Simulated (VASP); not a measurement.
Input of a VASP 6.6.1 run:

File INCAR:

```
  PREC = Accurate
  ENCUT = 600
  EDIFF = 1E-6
  ISMEAR = 0
  SIGMA = 0.01
  LREAL = False
  LASPH = True
  NELM = 120
  ALGO = Normal
  ISIF = 2
  LWAVE = False
  LCHARG = True
  GGA = PS
  LELF = True
  LVHAR = True
  NBANDS = 16
  GGA_COMPAT = False
```

File KPOINTS:

```
Automatic mesh
0
Gamma
  15 15 8
```

POSCAR

```
C
1.0
    2.4987089851      0.0000000000      0.0000000000
   -1.2493544925      2.1639454577      0.0000000000
    0.0000000000      0.0000000000      4.1606059629
C
4
Direct
    0.3333333333      0.6666666667     -0.0001991915
    0.6666666667      0.3333333333      0.4998008085
    0.3333333333      0.6666666667      0.3741991915
    0.6666666667      0.3333333333      0.8741991915
```

Potentials or basis: VASP PAW PBE potentials, release 64 (C).

Run with:

```console
$ cat potpaw_PBE.64/C/POTCAR > POTCAR
$ mpirun -np 1 vasp_std > vasp.out
```

What does it give for the band gap on the k mesh?

3.04 eV (least direct gap 4.92 eV).

Predict the pressure.

0.5 GPa.

Estimate the largest force.

0.005 eV/Å.

Stress tensor (GPa, compression positive):
```
0.53 0.00 0.00
0.00 0.53 0.00
0.00 0.00 0.43
```

Caveat: the PAW data sets were made with another functional, which shifts forces and pressure a little. A k mesh can miss the band edges.

Cost: the PBEsol single point behind this (4 atoms in its input) needed 32 s (wall time) on one MPI rank of Intel Xeon 8481C. The host was shared with other jobs.
